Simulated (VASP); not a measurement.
**B2Ru: single point with PBE**

System: B2Ru.

```
Ru B
1.0
     3.50871   -0.37165   -0.06444
    -0.08538    3.77631   -0.49372
     0.29797    0.57994    4.14214
Ru B
2 4
Direct
  0.26319 0.81922 0.18343
  0.58590 0.35578 0.88329
  0.33175 0.33086 0.41970
  0.07571 0.08309 0.71963
  0.14763 0.64799 0.70681
  0.74309 0.61607 0.44929
```

```
Program             : VASP 6.6.1
Task                : single point
Functional          : PBE
Potentials or basis : VASP PAW PBE potentials, release 64 (Ru_pv, B)
Cutoff              : 420 eV
k mesh              : 4 × 4 × 4
Occupations         : methfessel-paxton, width 0.15 eV
Spin                : no spin polarisation
```

```
Pressure               : 13.9 GPa
Largest force          : 3.786 eV/Å
Band gap on the k mesh : zero (bands 20 and 21 overlap by 0.87 eV)
```

Forces on the atoms (eV/Å):
```
Ru  -2.871 -0.019  2.468
Ru   2.498  1.182  0.557
B    0.821 -0.518 -0.576
B   -0.051  0.265 -0.540
B   -0.639 -1.266 -0.455
B    0.243  0.356 -1.455
```

Stress tensor (GPa, compression positive):
```
 7.56  6.38 -8.28
 6.38 29.40 -2.90
-8.28 -2.90  4.78
```

Levels at points of the mesh, in eV from the Fermi level:
```tsv
k point	band 18	band 19	band 20	band 21	band 22	band 23
(0.00, 0.00, 0.00)	-1.37	-0.93	-0.28	0.45	1.85	2.36
(0.50, 0.00, 0.00)	-1.41	-1.06	-0.21	1.02	2.17	2.79
(0.00, 0.50, 0.00)	-1.49	-1.13	-0.54	0.47	1.38	2.06
(0.50, 0.50, 0.00)	-2.07	-1.14	-0.51	0.83	1.65	2.32
(0.00, 0.00, 0.50)	-1.63	-1.45	0.16	0.36	1.14	2.77
(0.50, 0.00, 0.50)	-1.22	-0.86	-0.80	-0.19	0.63	1.22
(0.00, 0.50, 0.50)	-1.67	-0.74	-0.30	0.27	1.80	2.60
(0.50, 0.50, 0.50)	-1.85	-1.24	-0.74	-0.44	0.80	1.43
```

Run time: 27 s on 1 thread of Intel Xeon 8481C, with other jobs on the host, peak memory 0.17 GiB.

Caveat: the k points lie up to 0.45 Å⁻¹ apart, too coarse for converged energies and pressures of a metal.
